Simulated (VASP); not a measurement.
# Sn4C (P-3m1) in VASP: relaxation of cell and atoms with PBE

Aim: the relaxation of cell and atoms of Sn4C with PBE.

All numbers are computed with VASP 6.6.1; they aren't measurements. Logs are shortened: lines on timing, memory, paths and dates and some standing lists are left out, and cuts for length are marked.

### Step 1. The cell of the first run

It takes space group P-3m1 (No. 164, trigonal). Conventional cell: a = 3.506 Å, b = 3.506 Å, c = 10.739 Å, α = 90.00°, β = 90.00°, γ = 120.00°. Within 3.2 Å of Sn (site symmetry 3m) lie 3 C at 2.43 Å. Sn (site symmetry 3m) has 12 Sn at 3.20 to 3.51 Å within 4.2 Å. Within 3.2 Å of C (site symmetry -3m) lie 6 Sn at 2.43 Å.

The cell was generated, and may not be a known phase.

### Step 2. Relaxation of cell and atoms, PBE

Contents of INCAR:

```
PREC = Accurate
ENCUT = 600
EDIFF = 1E-6
ISMEAR = 0
SIGMA = 0.1
LREAL = F
LASPH = T
NELM = 60
ALGO = Normal
ISIF = 3
LWAVE = F
LCHARG = F
GGA = PE
IBRION = 2
NSW = 100
EDIFFG = -0.01
```

Contents of KPOINTS:

```
Automatic mesh
0
Gamma
  12 12 4
```

Contents of POSCAR:

```
Sn4C
1.0
    3.5062210933      0.0000000000      0.0000000000
   -1.7531105466      3.0364765380      0.0000000000
    0.0000000000      0.0000000000     10.7390187534
Sn C
4 1
Direct
    0.3333333333      0.6666666667      0.8745827093
    0.3333333333      0.6666666667      0.3846128353
    0.6666666667      0.3333333333      0.1254172907
    0.6666666667      0.3333333333      0.6153871647
    0.0000000000      0.0000000000      0.0000000000
```

Potentials or basis: VASP PAW PBE potentials, release 64 (Sn_d, C).

Command:

```sh
cat potpaw_PBE.64/Sn_d/POTCAR potpaw_PBE.64/C/POTCAR > POTCAR
mpirun -np 1 vasp_std > vasp.out
```

OUTCAR:

```text
PREC = Accurate
   ENCUT = 600
   EDIFF = 1E-6
   ISMEAR = 0
   LREAL = F
   LASPH = T
   NELM = 60
   ISIF = 3
   GGA = PE
   IBRION = 2
   NSW = 100
   EDIFFG = -0.01

 ion  position               nearest neighbor table
   1  0.333  0.667  0.875-   5 2.43   5 2.43   5 2.43   3 3.37   3 3.37   3 3.37   4 3.44   4 3.44
                             4 3.44
   2  0.333  0.667  0.385-   4 3.20   4 3.20   4 3.20   3 3.44   3 3.44   3 3.44
   3  0.667  0.333  0.125-   5 2.43   5 2.43   5 2.43   1 3.37   1 3.37   1 3.37   2 3.44   2 3.44
                             2 3.44
   4  0.667  0.333  0.615-   2 3.20   2 3.20   2 3.20   1 3.44   1 3.44   1 3.44
   5  0.000  0.000  0.000-   1 2.43   3 2.43   1 2.43   3 2.43   3 2.43   1 2.43

  LATTYP: Found a hexagonal cell.
 ALAT       =     3.5062210933
 C/A-ratio  =     3.0628469990

  Lattice vectors:

 A1 = (   3.5062210933,   0.0000000000,   0.0000000000)
 A2 = (  -1.7531105466,   3.0364765380,   0.0000000000)
 A3 = (   0.0000000000,   0.0000000000,  10.7390187534)

Analysis of symmetry for initial positions (statically):
=====================================================================
 Subroutine PRICEL returns:
 Original cell was already a primitive cell.

 Routine SETGRP: Setting up the symmetry group for a
 hexagonal supercell.

 Subroutine GETGRP returns: Found 12 space group operations
 (whereof 12 operations were pure point group operations)
 out of a pool of 24 trial point group operations.

The static configuration has the point symmetry D_3d.

Analysis of symmetry for dynamics (positions and initial velocities):
=====================================================================
 Subroutine PRICEL returns:
 Original cell was already a primitive cell.

 Routine SETGRP: Setting up the symmetry group for a
 hexagonal supercell.

 Subroutine GETGRP returns: Found 12 space group operations
 (whereof 12 operations were pure point group operations)
 out of a pool of 24 trial point group operations.

The dynamic configuration has the point symmetry D_3d.

 Subroutine INISYM returns: Found 12 space group operations
 (whereof 12 operations are pure point group operations),
 and found     1 'primitive' translations

[... 117 lines left out ...]
   IALGO  =     38    algorithm
   IMIX   =      4    mixing-type and parameters
     AMIX     =   0.40;   BMIX     =  1.00
     AMIX_MAG =   1.60;   BMIX_MAG =  1.00
  volume/ion in A,a.u.               =      22.87       154.31
  Fermi-wavevector in a.u.,A,eV,Ry     =   1.320487  2.495358 23.724270  1.743685
  Thomas-Fermi vector in A             =   2.450309
   LORBIT       =      0    0 simple, 1 ext, 2 COOP (PROOUT), +10 PAW based schemes
   GGA     = PE    functional components
   LHFCALC =     F    Hartree Fock is set to
   AEXX    =    0.0000 exact exchange contribution
   IVDW    =     0    specifies the selected vdW correction
   LEPSILON=     F    determine dielectric tensor
   LRPA    =     F    only Hartree local field effects (RPA)
 conjugate gradient relaxation of ions
 non-spin polarized calculation
 Gauss-broadening in eV      SIGMA  =   0.10
  energy-cutoff  :      600.00
  volume of cell :      114.33
 maximum number of plane-waves:      3836
   NGX = 13   NGY = 13   NGZ = 43

--------------------------------------- Ionic step        1  -------------------------------------------

 number of electron      59.9999991 magnetization

 Free energy of the ion-electron system (eV)
  ---------------------------------------------------
  ext. energy  EPLUGINS =         0.00000000
  ---------------------------------------------------
  free energy    TOTEN  =       -21.84180110 eV

  energy without entropy =      -21.83453950  energy(sigma->0) =      -21.83817030

------------------------ aborting loop because EDIFF is reached ----------------------------------------

  FORCE on cell =-STRESS in cart. coord.  units (eV):
  Direction    XX          YY          ZZ          XY          YZ          ZX
  --------------------------------------------------------------------------------------
  -------------------------------------------------------------------------------------
  Total       -0.2103866     -0.2103866      0.9537228     -0.0000000      0.0000000     -0.0000000
  in kB       -2.9481857     -2.9481857     13.3646907     -0.0000000      0.0000000     -0.0000000
  external PRESSURE =       2.4894398 kB  Pullay stress =       0.0000000 kB
[... 98 lines left out ...]
  FREE ENERGIE OF THE ION-ELECTRON SYSTEM (eV)
  ---------------------------------------------------
  free  energy   TOTEN  =       -21.8498807232 eV

  energy  without entropy=      -21.8410770092  energy(sigma->0) =      -21.84547887

[... ionic steps 4 to 12 ...]

--------------------------------------- Ionic step       13  -------------------------------------------

 number of electron      59.9999998 magnetization

------------------------ aborting loop because EDIFF is reached ----------------------------------------
[... 73 lines left out ...]
--------------------------------------- Ionic step       15  -------------------------------------------

 number of electron      59.9999997 magnetization

 Free energy of the ion-electron system (eV)
  ---------------------------------------------------
  ext. energy  EPLUGINS =         0.00000000
  ---------------------------------------------------
  free energy    TOTEN  =       -21.85741921 eV

  energy without entropy =      -21.84574672  energy(sigma->0) =      -21.85158297

 E-fermi :   8.2442     XC(G=0): -10.5248

 val. band max:        8.2383719914   @ k =   0.3333   0.2500   0.2500
 cond. band min:       8.2534591422   @ k =   0.0833   0.0833   0.0000
 fundamental gap:      0.0150871508
 Fermi energy:         8.2441753821

 k-point     1 :       0.0000    0.0000    0.0000
  band No.  band energies     occupation
      1     -13.4098      2.00000
      2     -13.4098      2.00000
      3     -13.3907      2.00000
      4     -13.3907      2.00000
      5     -13.3836      2.00000
      6     -13.3755      2.00000
[... 925 lines left out ...]
     35      12.7960      0.00000
     36      13.2926      0.00000

 [... further k-points ...]

------------------------ aborting loop because EDIFF is reached ----------------------------------------

  FORCE on cell =-STRESS in cart. coord.  units (eV):
  Direction    XX          YY          ZZ          XY          YZ          ZX
  --------------------------------------------------------------------------------------
  -------------------------------------------------------------------------------------
  Total        0.0471046      0.0471046     -0.0386741      0.0000000      0.0000000      0.0000000
  in kB        0.6614209      0.6614209     -0.5430435      0.0000000      0.0000000      0.0000000
  external PRESSURE =       0.2599328 kB  Pullay stress =       0.0000000 kB
[... 20 lines left out ...]
  FREE ENERGIE OF THE ION-ELECTRON SYSTEM (eV)
  ---------------------------------------------------
  free  energy   TOTEN  =       -21.8574192069 eV

  energy  without entropy=      -21.8457467244  energy(sigma->0) =      -21.85158297

 reached required accuracy - stopping structural energy minimisation
```

CONTCAR:

```text
Sn4C
   1.00000000000000
     3.4662525154528363   -0.0000000000006603   -0.0000000000000000
    -1.7331262576775597    3.0018627342343835   -0.0000000000000000
     0.0000000000000000   -0.0000000000000000   10.9659258508430106
  Sn              C
     4     1
Direct
     0.3333333332999970    0.6666666667000030    0.8754157160602083
     0.3333333332999970    0.6666666667000030    0.3788882684739994
     0.6666666667000030    0.3333333332999970    0.1245842839397918
     0.6666666667000030    0.3333333332999970    0.6211117315260007
     0.0000000000000000    0.0000000000000000    0.0000000000000000

  0.00000000E+00  0.00000000E+00  0.00000000E+00
  0.00000000E+00  0.00000000E+00  0.00000000E+00
  0.00000000E+00  0.00000000E+00  0.00000000E+00
  0.00000000E+00  0.00000000E+00  0.00000000E+00
  0.00000000E+00  0.00000000E+00  0.00000000E+00
```

Run time: 1.8 h. Hardware: 1 thread of Intel Xeon 8259CL, shared host; peak memory 0.41 GiB.

Results:

```
Free energy                           : -21.8574 eV
Relaxed volume                        : 22.82 Å³/atom
Relaxed cell                          : a = 3.466 Å, b = 3.466 Å, c = 10.966 Å, α = 90.00°, β = 90.00°, γ = 120.00°
Space group after relaxing (to 0.1 Å) : P-3m1 (No. 164)
Energy gained by relaxing             : 3.1 meV/atom
Ionic steps                           : 15
Pressure after relaxing               : 0.0 GPa
Largest force after relaxing          : 0.006 eV/Å
Band gap on the k mesh                : zero (bands 30 and 31 overlap by 5.14 eV)
```

Forces in eV/Å, atoms in the order of the input:
```
Sn   0.000  0.000  0.006
Sn   0.000  0.000  0.000
Sn   0.000  0.000 -0.006
Sn   0.000  0.000  0.000
C    0.000  0.000  0.000
```

Stress tensor (GPa, compression positive):
```
 0.07  0.00  0.00
 0.00  0.07  0.00
 0.00  0.00 -0.05
```

Step by step:
```
step  energy change (eV)  largest force (eV/Å)  pressure (GPa)  volume (Å³)
   1              0.0000                0.1584            0.25       114.33
   2             -0.0077                0.1065           -0.29       114.92
   3             -0.0081                0.1315           -0.46       115.09
   4             -0.0120                0.0875            0.04       114.22
   5             -0.0124                0.0865            0.26       113.84
   6             -0.0140                0.0591            0.12       114.13
   7             -0.0150                0.0287           -0.06       114.51
   8             -0.0151                0.0225           -0.10       114.60
   9             -0.0153                0.0321            0.01       114.33
  10             -0.0154                0.0453            0.14       114.04
  11             -0.0154                0.0406            0.11       114.15
  12             -0.0155                0.0256            0.08       114.14
  13             -0.0156                0.0047            0.05       114.12
  14             -0.0156                0.0027           -0.02       114.11
  15             -0.0156                0.0063            0.03       114.10
```

Final structure:
```xyz
5
Lattice="3.4663 0.0000 0.0000 -1.7331 3.0019 0.0000 0.0000 0.0000 10.9659" Properties=species:S:1:pos:R:3 pbc="T T T"
Sn    0.0000    2.0012    9.5997
Sn    0.0000    2.0012    4.1549
Sn    1.7331    1.0006    1.3662
Sn    1.7331    1.0006    6.8111
C     0.0000    0.0000    0.0000
```

Levels at points of the mesh, in eV from the Fermi level:
```
           k point  band 27  band 28  band 29  band 30  band 31  band 32  band 33  band 34
(0.00, 0.00, 0.00)    -0.83    -0.83    -0.71     2.73     4.56     4.59     4.59     5.60
(0.50, 0.00, 0.00)    -2.76    -2.55    -2.46    -1.82    -1.00     1.93     2.07     2.18
(0.00, 0.00, 0.50)    -0.83    -0.83     1.49     1.86     4.68     4.68     5.27     5.30
(0.50, 0.00, 0.50)    -3.87    -3.16    -2.46    -0.32    -0.20     1.17     1.20     1.98
```

Caveat: spin-orbit coupling is left out, which moves the levels of the heavy elements.
